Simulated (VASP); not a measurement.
# NbP (I4_1md) in VASP: a series of runs

The runs below take NbP through single point, with PBEsol, LDA.

Everything below comes from runs of VASP 6.6.1. Logs are shortened: lines on timing, memory, paths and dates and some standing lists are left out, and cuts for length are marked.

### Step 1. The cell of the first run

Symmetry: I4_1md, No. 109, tetragonal system. Conventional cell: a = 3.346 Å, b = 3.346 Å, c = 11.435 Å, α = 90.00°, β = 90.00°, γ = 90.00°. Nb (site symmetry 2mm) has 6 P at 2.54 to 2.55 Å and 8 Nb at 3.31 to 3.35 Å within 3.4 Å. Within 3.4 Å of P (site symmetry 2mm) lie 6 Nb at 2.54 to 2.55 Å and 8 P at 3.31 to 3.35 Å.

### Step 2. Single point, PBEsol

INCAR

```
SYSTEM = NbP
ALGO = Normal
EDIFF = 1E-6
ENCUT = 520
GGA = PS
ISIF = 2
ISMEAR = 0
LASPH = .TRUE.
LCHARG = .FALSE.
LREAL = .FALSE.
LWAVE = .FALSE.
NBANDS = 26
NELM = 100
PREC = Accurate
SIGMA = 0.05
```

KPOINTS

```
k-points
0
G
  14 14 14
  0 0 0
```

POSCAR

```
NbP
1.0
   -1.6731146522      1.6731146522      5.7174130330
    1.6731146522     -1.6731146522      5.7174130330
    1.6731146522      1.6731146522     -5.7174130330
Nb P
2 2
Direct
    0.5000094769      0.5000094769      0.0000000000
    0.2500094769      0.7500094769      0.5000000000
    0.0826190931      0.0826190931      0.0000000000
    0.8326190931      0.3326190931      0.5000000000
```

Potentials or basis: VASP PAW PBE potentials, release 64 (Nb_sv, P).

Command:

```sh
$ cat potpaw_PBE.64/Nb_sv/POTCAR potpaw_PBE.64/P/POTCAR > POTCAR
$ mpirun -np 1 vasp_std > vasp.out
```

OUTCAR:

```text
SYSTEM = NbP
   EDIFF = 1E-6
   ENCUT = 520
   GGA = PS
   ISIF = 2
   ISMEAR = 0
   LASPH = .TRUE.
   LREAL = .FALSE.
   NELM = 100
   PREC = Accurate

 ion  position               nearest neighbor table
   1  0.500  0.500  0.000-   4 2.54   4 2.54   3 2.55   3 2.55   3 2.55   3 2.55
   2  0.250  0.750  0.500-   3 2.54   3 2.54   4 2.55   4 2.55   4 2.55   4 2.55
   3  0.083  0.083  0.000-   2 2.54   2 2.54   1 2.55   1 2.55   1 2.55   1 2.55
   4  0.833  0.333  0.500-   1 2.54   1 2.54   2 2.55   2 2.55   2 2.55   2 2.55

  LATTYP: Found a body centered tetragonal cell.
 ALAT       =     3.3462293044
 C/A-ratio  =     3.4172272806

  Lattice vectors:

 A1 = (  -1.6731146522,   1.6731146522,   5.7174130330)
 A2 = (   1.6731146522,  -1.6731146522,   5.7174130330)
 A3 = (   1.6731146522,   1.6731146522,  -5.7174130330)

Analysis of symmetry for initial positions (statically):
=====================================================================
 Subroutine PRICEL returns:
 Original cell was already a primitive cell.

 Routine SETGRP: Setting up the symmetry group for a
 body centered tetragonal supercell.

 Subroutine GETGRP returns: Found  8 space group operations
 (whereof  4 operations were pure point group operations)
 out of a pool of 16 trial point group operations.

The static configuration has the point symmetry C_2v.
 The point group associated with its full space group is C_4v.

Analysis of symmetry for dynamics (positions and initial velocities):
=====================================================================
 Subroutine PRICEL returns:
 Original cell was already a primitive cell.

 Routine SETGRP: Setting up the symmetry group for a
 body centered tetragonal supercell.

 Subroutine GETGRP returns: Found  8 space group operations
 (whereof  4 operations were pure point group operations)
 out of a pool of 16 trial point group operations.

The dynamic configuration has the point symmetry C_2v.
 The point group associated with its full space group is C_4v.

 Subroutine INISYM returns: Found  8 space group operations
 (whereof  4 operations are pure point group operations),
 and found     1 'primitive' translations

----------------------------------------------------------------------------------------

                                     Primitive cell
[... 93 lines left out ...]
   ENCUT  =  520.0 eV  38.22 Ry    6.18 a.u.  11.50 11.50 11.50*2*pi/ulx,y,z
   NELM   =    100;   NELMIN=  2; NELMDL= -5     # of ELM steps
   EDIFF  = 0.1E-05   stopping-criterion for ELM
   LREAL  =      F    real-space projection
   EDIFFG = 0.1E-04   stopping-criterion for IOM
   NSW    =      0    number of steps for IOM
   IBRION =     -1    ionic relax: 0-MD 1-quasi-New 2-CG
   NFREE  =      0    steps in history (QN), initial steepest desc. (CG)
   ISIF   =      2    stress and relaxation
   ISYM   =      2    0-nonsym 1-usesym 2-fastsym
   POTIM  = 0.5000    time-step for ionic-motion
   TEBEG  =    0.0;   TEEND  =   0.0 temperature during run
   PSTRESS=    0.0 pullay stress
   NELECT =      36.0000    total number of electrons
   NUPDOWN=      -1.0000    fix difference up-down
   EMIN   =  10.00;   EMAX   =-10.00  energy-range for DOS
   EFERMI =   0.00;   METHOD = LEGACY
   ISMEAR =     0;   SIGMA  =   0.05  broadening in eV -4-tet -1-fermi 0-gaus
   EFERMI_NEDOS =   21; number of points for ismear=-14 and -15
   IALGO  =     38    algorithm
   IMIX   =      4    mixing-type and parameters
     AMIX     =   0.40;   BMIX     =  1.00
     AMIX_MAG =   1.60;   BMIX_MAG =  1.00
  volume/ion in A,a.u.               =      16.00       108.01
  Fermi-wavevector in a.u.,A,eV,Ry     =   1.351259  2.553510 24.842899  1.825902
  Thomas-Fermi vector in A             =   2.478696
   LORBIT       =      0    0 simple, 1 ext, 2 COOP (PROOUT), +10 PAW based schemes
   GGA     = PS    functional components
   LHFCALC =     F    Hartree Fock is set to
   AEXX    =    0.0000 exact exchange contribution
   IVDW    =     0    specifies the selected vdW correction
   LEPSILON=     F    determine dielectric tensor
   LRPA    =     F    only Hartree local field effects (RPA)
 non-spin polarized calculation
 Gauss-broadening in eV      SIGMA  =   0.05
  energy-cutoff  :      520.00
  volume of cell :       64.02
 maximum number of plane-waves:      1739
 NGX is ok and might be reduce to    48

 number of electron      36.0000000 magnetization

 Free energy of the ion-electron system (eV)
  ---------------------------------------------------
  ext. energy  EPLUGINS =         0.00000000
  ---------------------------------------------------
  free energy    TOTEN  =       -37.80673263 eV

  energy without entropy =      -37.80608300  energy(sigma->0) =      -37.80640782

 E-fermi :  10.5384     XC(G=0): -12.1295

 val. band max:       10.5263517692   @ k =  -0.0714  -0.4286   0.0714
 cond. band min:      10.5776924585   @ k =  -0.0714   0.4286   0.0714
 fundamental gap:      0.0513406893
 Fermi energy:        10.5383599403

 k-point     1 :       0.0000    0.0000    0.0000
  band No.  band energies     occupation
      1     -44.2827      2.00000
      2     -44.2437      2.00000
      3     -20.5829      2.00000
      4     -20.3782      2.00000
      5     -20.3782      2.00000
      6     -20.2314      2.00000
[... 685 lines left out ...]
     25      15.3706      0.00000
     26      16.1376      0.00000

 [... further k-points ...]

------------------------ aborting loop because EDIFF is reached ----------------------------------------

  FORCE on cell =-STRESS in cart. coord.  units (eV):
  Direction    XX          YY          ZZ          XY          YZ          ZX
  --------------------------------------------------------------------------------------
  -------------------------------------------------------------------------------------
  Total       -2.2509095     -2.2509095     -2.1904371      0.0000000      0.0000000      0.0000000
  in kB      -56.3323210    -56.3323210    -54.8189122      0.0000000      0.0000000      0.0000000
  external PRESSURE =     -55.8278514 kB  Pullay stress =       0.0000000 kB

 VOLUME and BASIS-vectors are now :
 -----------------------------------------------------------------------------
  energy-cutoff  :      520.00
  volume of cell :       64.02
      direct lattice vectors                 reciprocal lattice vectors
    -1.673114652  1.673114652  5.717413033     0.000000000  0.298843836  0.087452139
     1.673114652 -1.673114652  5.717413033     0.298843836  0.000000000  0.087452139
     1.673114652  1.673114652 -5.717413033     0.298843836  0.298843836  0.000000000

 POSITION                                       TOTAL-FORCE (eV/Angst)
 -----------------------------------------------------------------------------------
      0.00000      0.00000      5.71752        -0.000000      0.000000      0.000132
      1.67311     -0.00000      2.85881         0.000000     -0.000000      0.000132
      0.00000      0.00000      0.94473         0.000000      0.000000     -0.000132
      0.00000      1.67311      3.80344        -0.000000     -0.000000     -0.000132
 -----------------------------------------------------------------------------------
    total drift:                                0.000000      0.000000     -0.000022

  FREE ENERGIE OF THE ION-ELECTRON SYSTEM (eV)
  ---------------------------------------------------
  free  energy   TOTEN  =       -37.8067326316 eV

  energy  without entropy=      -37.8060830017  energy(sigma->0) =      -37.80640782
```

Run time: 9.5 min. Hardware: 1 thread of AMD EPYC 9R45 (Zen 5), shared host; peak memory 0.53 GiB.

What came out:

- Free energy: -37.8067 eV
- Pressure: -5.6 GPa
- Band gap on the k mesh: zero (bands 18 and 19 overlap by 0.13 eV)

Stress tensor (GPa, compression positive):
```
-5.63  0.00  0.00
 0.00 -5.63  0.00
 0.00  0.00 -5.48
```

Caveat: the cell stands under tension; the PAW data sets were made with another functional, which shifts forces and pressure a little.

### Step 3. Single point, LDA

INCAR

```
  PREC = Accurate
  ENCUT = 520
  EDIFF = 1E-6
  ISMEAR = 0
  SIGMA = 0.05
  LREAL = False
  LASPH = True
  NELM = 80
  ALGO = Normal
  ISIF = 2
  LWAVE = False
  LCHARG = False
  GGA = CA
  NBANDS = 26
```

KPOINTS

```
regular mesh
0
Gamma
  14 14 14
```

POSCAR is that of step 2.

Potentials or basis: VASP PAW LDA potentials, release 64 (Nb_sv, P).

Command:

```sh
$ cat potpaw_LDA.64/Nb_sv/POTCAR potpaw_LDA.64/P/POTCAR > POTCAR
$ mpirun -np 1 vasp_std > vasp.out
```

Wall time 10 min (1 thread of AMD EPYC 9R45 (Zen 5), shared host); peak memory 0.47 GiB.

The run converged. Its results:

* Free energy: -38.9609 eV
* Pressure: -8.5 GPa
* Band gap on the k mesh: zero (bands 18 and 19 overlap by 0.13 eV)

Stress tensor (GPa, compression positive):
```
-8.67  0.00  0.00
 0.00 -8.67  0.00
 0.00  0.00 -8.10
```

Levels at points of the mesh, in eV from the Fermi level:
```
           k point  band 16  band 17  band 18  band 19  band 20  band 21
(0.00, 0.00, 0.00)    -1.71    -1.34    -1.34     0.82     1.59     2.67
(0.50, 0.00, 0.00)    -1.83    -1.51    -0.10     0.06     1.31     2.46
(0.50, 0.50, 0.00)    -2.81    -0.42    -0.42     2.96     2.96     3.08
(0.50, 0.50, 0.50)    -2.68    -0.49    -0.49     1.18     1.18     2.31
```

Caveat: the cell stands under tension.

The gap in the log of VASP goes by the Fermi energy; the results here count the filled bands.